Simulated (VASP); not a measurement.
Input of a VASP 6.6.1 run:

Contents of POSCAR:

```
Cu
1.0
   -1.4788631530      1.4788631530      1.3072773775
    1.4788631530     -1.4788631530      1.3072773775
    1.4788631530      1.4788631530     -1.3072773775
Cu
1
Direct
    0.0000000000      0.0000000000      0.0000000000
```

File INCAR.step1:

```
SYSTEM = Cu
ALGO = Normal
EDIFF = 1E-4
ENCUT = 520
GGA = PE
ISMEAR = 0
LASPH = .TRUE.
LCHARG = .FALSE.
LREAL = .FALSE.
LWAVE = .TRUE.
NBANDS = 12
NELM = 80
PREC = Accurate
SIGMA = 0.15
```

The input INCAR.step2:

```
SYSTEM = Cu
ALGO = Normal
EDIFF = 1E-6
ENCUT = 520
ISIF = 2
ISMEAR = 0
ISTART = 1
LASPH = .TRUE.
LCHARG = .FALSE.
LMIXTAU = .TRUE.
LREAL = .FALSE.
LWAVE = .FALSE.
METAGGA = R2SCAN
NBANDS = 12
NELM = 80
PREC = Accurate
SIGMA = 0.15
```

Contents of KPOINTS:

```
k-points
0
G
  24 24 24
  0 0 0
```

Potentials or basis: VASP PAW PBE potentials, release 64 (Cu).

Launch:

```console
$ cat potpaw_PBE.64/Cu/POTCAR > POTCAR
$ cp INCAR.step1 INCAR
$ mpirun -np 1 vasp_std > vasp.out
$ cp INCAR.step2 INCAR
$ mpirun -np 1 vasp_std > vasp.out
```

**Question.** Estimate the band gap on the k mesh.

**Answer.** Zero (an odd number of electrons rules out a gap without spin polarisation).

**Question.** What does it give for the pressure?

**Answer.** 1.6 GPa.

Stress tensor (GPa, compression positive):
```
0.80 0.00 0.00
0.00 0.80 0.00
0.00 0.00 3.17
```

Caveat: the cell differs from its parent crystal (strain +0.025 along x and y, -0.050 along z); the PAW data sets were made with another functional, which shifts forces and pressure a little.

Cost: the r2SCAN single point behind this took 9.1 min (wall time) on one MPI rank of Intel Xeon 8259CL. The host was shared with other jobs, which can slow a run.
